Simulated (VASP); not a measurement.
# Ti (P6_3/mmc) in VASP: single point with PBE

Aim: the single point of Ti with PBE.

Program: VASP 6.6.1. These are calculated values, not measurements. Logs are shortened: lines on timing, memory, paths and dates and some standing lists are left out, and cuts for length are marked.

**1. The cell of the first run**

Symmetry: P6_3/mmc, No. 194, hexagonal system. Conventional cell: a = 2.939 Å, b = 2.939 Å, c = 4.649 Å, α = 90.00°, β = 90.00°, γ = 120.00°. Ti (site symmetry -6m2) has 12 Ti at 2.88 to 2.94 Å within 3.8 Å.

**2. Single point, PBE**

INCAR

```
SYSTEM = Ti
PREC     = Accurate       ! precision mode
ENCUT    = 520            ! plane-wave cutoff, eV
EDIFF    = 1E-6           ! SCF threshold, eV
ISMEAR   = 1              ! smearing method
SIGMA    = 0.1            ! smearing width, eV
LREAL    = Auto         
LASPH    = .True.         ! aspherical terms in the spheres
NELM     = 60             ! most SCF steps
ALGO     = Normal         ! electronic algorithm
ISIF     = 2              ! what is computed and relaxed
LWAVE    = .False.        ! write WAVECAR
LCHARG   = .False.        ! write CHGCAR
GGA      = PE             ! functional
NBANDS   = 240            ! bands
LUSENCCL = .False.
```

KPOINTS

```
Automatic mesh
0
Gamma
  3 3 3
  0 0 0
```

POSCAR

```
Ti
1.0
    8.8180724681      0.0000000867      0.0000000000
   -4.4090363091      7.6366747264      0.0000000000
    0.0000000000      0.0000000000      9.2970418656
Ti
36
Direct
    0.1111111111      0.2222222222      0.1250000000
    0.2222222222      0.1111111111      0.3750000000
    0.1111111111      0.2222222222      0.6250000000
    0.2222222222      0.1111111111      0.8750000000
    0.1111111111      0.5555555556      0.1250000000
    0.2222222222      0.4444444444      0.3750000000
    0.1111111111      0.5555555556      0.6250000000
    0.2222222222      0.4444444444      0.8750000000
    0.1111111111      0.8888888889      0.1250000000
    0.2222222222      0.7777777778      0.3750000000
    0.1111111111      0.8888888889      0.6250000000
    0.2222222222      0.7777777778      0.8750000000
    0.4444444444      0.2222222222      0.1250000000
    0.5555555556      0.1111111111      0.3750000000
    0.4444444444      0.2222222222      0.6250000000
    0.5555555556      0.1111111111      0.8750000000
    0.4444444444      0.5555555556      0.1250000000
    0.5555555556      0.4444444444      0.3750000000
    0.4444444444      0.5555555556      0.6250000000
    0.5555555556      0.4444444444      0.8750000000
    0.4444444444      0.8888888889      0.1250000000
    0.5555555556      0.7777777778      0.3750000000
    0.4444444444      0.8888888889      0.6250000000
    0.5555555556      0.7777777778      0.8750000000
    0.7777777778      0.2222222222      0.1250000000
    0.8888888889      0.1111111111      0.3750000000
    0.7777777778      0.2222222222      0.6250000000
    0.8888888889      0.1111111111      0.8750000000
    0.7777777778      0.5555555556      0.1250000000
    0.8888888889      0.4444444444      0.3750000000
    0.7777777778      0.5555555556      0.6250000000
    0.8888888889      0.4444444444      0.8750000000
    0.7777777778      0.8888888889      0.1250000000
    0.8888888889      0.7777777778      0.3750000000
    0.7777777778      0.8888888889      0.6250000000
    0.8888888889      0.7777777778      0.8750000000
```

Potentials or basis: VASP PAW PBE potentials, release 64 (Ti_sv).

Run with:

```bash
$ cat potpaw_PBE.64/Ti_sv/POTCAR > POTCAR
$ mpirun -np 1 vasp_std > vasp.out
```

OUTCAR:

```text
SYSTEM = Ti
   PREC = Accurate
   ENCUT = 520
   EDIFF = 1E-6
   ISMEAR = 1
   LREAL = Auto
   LASPH = .True.
   NELM = 60
   ISIF = 2
   GGA = PE

 ion  position               nearest neighbor table
   1  0.111  0.222  0.125-   6 2.88   8 2.88   2 2.88   4 2.88  26 2.88  28 2.88
   2  0.222  0.111  0.375-   9 2.88  11 2.88   1 2.88   3 2.88  13 2.88  15 2.88
   3  0.111  0.222  0.625-   6 2.88   8 2.88   2 2.88   4 2.88  26 2.88  28 2.88
   4  0.222  0.111  0.875-   9 2.88  11 2.88   1 2.88   3 2.88  13 2.88  15 2.88
   5  0.111  0.556  0.125-  10 2.88  12 2.88  30 2.88  32 2.88   6 2.88   8 2.88
   6  0.222  0.444  0.375-   1 2.88   3 2.88  17 2.88  19 2.88   5 2.88   7 2.88
[... 37 lines left out ...]
 A1 = (   8.8180724681,   0.0000000867,   0.0000000000)
 A2 = (  -4.4090363091,   7.6366747264,   0.0000000000)
 A3 = (   0.0000000000,   0.0000000000,   9.2970418656)

Analysis of symmetry for initial positions (statically):
=====================================================================
 Subroutine PRICEL returns following result:

  LATTYP: Found a hexagonal cell.
 ALAT       =     2.9393574891
 C/A-ratio  =     1.5814751864

  Lattice vectors:

 A1 = (   2.9393574891,   0.0000000289,   0.0000000000)
 A2 = (  -1.4696787696,   2.5455582419,   0.0000000000)
 A3 = (   0.0000000000,   0.0000000000,   4.6485209328)

  18 primitive cells build up your supercell.

 Routine SETGRP: Setting up the symmetry group for a
 hexagonal supercell.

 Subroutine GETGRP returns: Found 24 space group operations
 (whereof 12 operations were pure point group operations)
 out of a pool of 24 trial point group operations.

The static configuration has the point symmetry D_3d.
 The point group associated with its full space group is D_6h.

Analysis of symmetry for dynamics (positions and initial velocities):
=====================================================================
 Subroutine PRICEL returns following result:

  LATTYP: Found a hexagonal cell.
 ALAT       =     2.9393574891
 C/A-ratio  =     1.5814751864

  Lattice vectors:

 A1 = (   2.9393574891,   0.0000000289,   0.0000000000)
 A2 = (  -1.4696787696,   2.5455582419,   0.0000000000)
 A3 = (   0.0000000000,   0.0000000000,   4.6485209328)

  18 primitive cells build up your supercell.

 Routine SETGRP: Setting up the symmetry group for a
 hexagonal supercell.

 Subroutine GETGRP returns: Found 24 space group operations
[... 89 lines left out ...]
   IBRION =     -1    ionic relax: 0-MD 1-quasi-New 2-CG
   NFREE  =      0    steps in history (QN), initial steepest desc. (CG)
   ISIF   =      2    stress and relaxation
   ISYM   =      2    0-nonsym 1-usesym 2-fastsym
   POTIM  = 0.5000    time-step for ionic-motion
   TEBEG  =    0.0;   TEEND  =   0.0 temperature during run
   PSTRESS=    0.0 pullay stress
   NELECT =     432.0000    total number of electrons
   NUPDOWN=      -1.0000    fix difference up-down
   EMIN   =  10.00;   EMAX   =-10.00  energy-range for DOS
   EFERMI =   0.00;   METHOD = LEGACY
   ISMEAR =     1;   SIGMA  =   0.10  broadening in eV -4-tet -1-fermi 0-gaus
   EFERMI_NEDOS =   21; number of points for ismear=-14 and -15
   IALGO  =     38    algorithm
   IMIX   =      4    mixing-type and parameters
     AMIX     =   0.40;   BMIX     =  1.00
     AMIX_MAG =   1.60;   BMIX_MAG =  1.00
  volume/ion in A,a.u.               =      17.39       117.36
  Fermi-wavevector in a.u.,A,eV,Ry     =   1.446645  2.733762 28.474006  2.092780
  Thomas-Fermi vector in A             =   2.564690
   LORBIT       =      0    0 simple, 1 ext, 2 COOP (PROOUT), +10 PAW based schemes
   GGA     = PE    functional components
   LHFCALC =     F    Hartree Fock is set to
   AEXX    =    0.0000 exact exchange contribution
   IVDW    =     0    specifies the selected vdW correction
   LEPSILON=     F    determine dielectric tensor
   LRPA    =     F    only Hartree local field effects (RPA)
 non-spin polarized calculation
 Methfessel and Paxton  Order N= 1 SIGMA  =   0.10
  energy-cutoff  :      520.00
  volume of cell :      626.07
 maximum number of plane-waves:     16870
 NGX is ok and might be reduce to    70

 number of electron     432.0000110 magnetization

 Free energy of the ion-electron system (eV)
  ---------------------------------------------------
  ext. energy  EPLUGINS =         0.00000000
  ---------------------------------------------------
  free energy    TOTEN  =      -282.18024102 eV

  energy without entropy =     -282.16967167  energy(sigma->0) =     -282.17671790

 E-fermi :   8.2704     XC(G=0): -11.4916

 val. band max:        8.2294441383   @ k =   0.0000   0.0000   0.3333
 cond. band min:       8.2984319576   @ k =   0.3333   0.3333   0.3333
 fundamental gap:      0.0689878192
 Fermi energy:         8.2704339068

 k-point     1 :       0.0000    0.0000    0.0000
  band No.  band energies     occupation
      1     -48.5439      2.00000
      2     -48.4760      2.00000
      3     -48.4760      2.00000
      4     -48.4622      2.00000
      5     -48.4622      2.00000
      6     -48.4622      2.00000
[... 1375 lines left out ...]
    227       8.5926     -0.00005
    228       8.5926     -0.00005
 [bands above 228 left out]

------------------------ aborting loop because EDIFF is reached ----------------------------------------

  FORCE on cell =-STRESS in cart. coord.  units (eV):
  Direction    XX          YY          ZZ          XY          YZ          ZX
  --------------------------------------------------------------------------------------
  -------------------------------------------------------------------------------------
  Total       -1.0648983     -1.0648983     -1.8461655     -0.0000000     -0.0000000      0.0000000
  in kB       -2.7251849     -2.7251849     -4.7245284     -0.0000000     -0.0000000      0.0000000
  external PRESSURE =      -3.3916327 kB  Pullay stress =       0.0000000 kB

 VOLUME and BASIS-vectors are now :
 -----------------------------------------------------------------------------
  energy-cutoff  :      520.00
  volume of cell :      626.07
      direct lattice vectors                 reciprocal lattice vectors
     8.818072468  0.000000087  0.000000000     0.113403467  0.065473524 -0.000000000
    -4.409036309  7.636674726  0.000000000    -0.000000001  0.130947046  0.000000000
     0.000000000  0.000000000  9.297041866     0.000000000 -0.000000000  0.107561095

 POSITION                                       TOTAL-FORCE (eV/Angst)
 -----------------------------------------------------------------------------------
     -0.00000      1.69704      1.16213        -0.000000      0.000000      0.000000
      1.46968      0.84852      3.48639         0.000000     -0.000000      0.000000
     -0.00000      1.69704      5.81065        -0.000000      0.000000      0.000000
      1.46968      0.84852      8.13491         0.000000     -0.000000     -0.000000
     -1.46968      4.24260      1.16213        -0.000000      0.000000     -0.000000
     -0.00000      3.39408      3.48639         0.000000      0.000000      0.000000
[... 28 lines left out ...]
      2.93936      6.78816      5.81065        -0.000000      0.000000      0.000000
      4.40904      5.93964      8.13491         0.000000     -0.000000      0.000000
 -----------------------------------------------------------------------------------
    total drift:                                0.000000      0.000000      0.000000

  FREE ENERGIE OF THE ION-ELECTRON SYSTEM (eV)
  ---------------------------------------------------
  free  energy   TOTEN  =      -282.1802410152 eV

  energy  without entropy=     -282.1696716722  energy(sigma->0) =     -282.17671790
```

stdout:

```text
[vt-gpu-o1-0:13456] opal_ifinit: socket() failed with errno=97
 Offloading initialized ...    1 GPUs detected
 POSCAR found type information on POSCAR Ti
 POSCAR found :  1 types and      36 ions
 scaLAPACK will be used selectively (only on CPU)
 LDA part: xc-table for (Slater+PW92), standard interpolation
 POSCAR, INCAR and KPOINTS ok, starting setup
 FFT: planning ... GRIDC
 FFT: planning ... GRID_SOFT
 FFT: planning ... GRID
 WAVECAR not read
 entering main loop
```

It took 4.9 min on 1 × NVIDIA H100 80GB with 1 thread of Intel Xeon Platinum 8481C at 2.70GHz (Sapphire Rapids), shared host; peak memory 1.8 GiB.

What came out:

```
Free energy            : -282.1802 eV
Pressure               : -0.3 GPa
Band gap on the k mesh : zero (bands 216 and 217 overlap by 0.10 eV)
```

Stress tensor (GPa, compression positive):
```
-0.27  0.00  0.00
 0.00 -0.27  0.00
 0.00  0.00 -0.47
```

The gap in the log of VASP goes by the Fermi energy; the results here count the filled bands.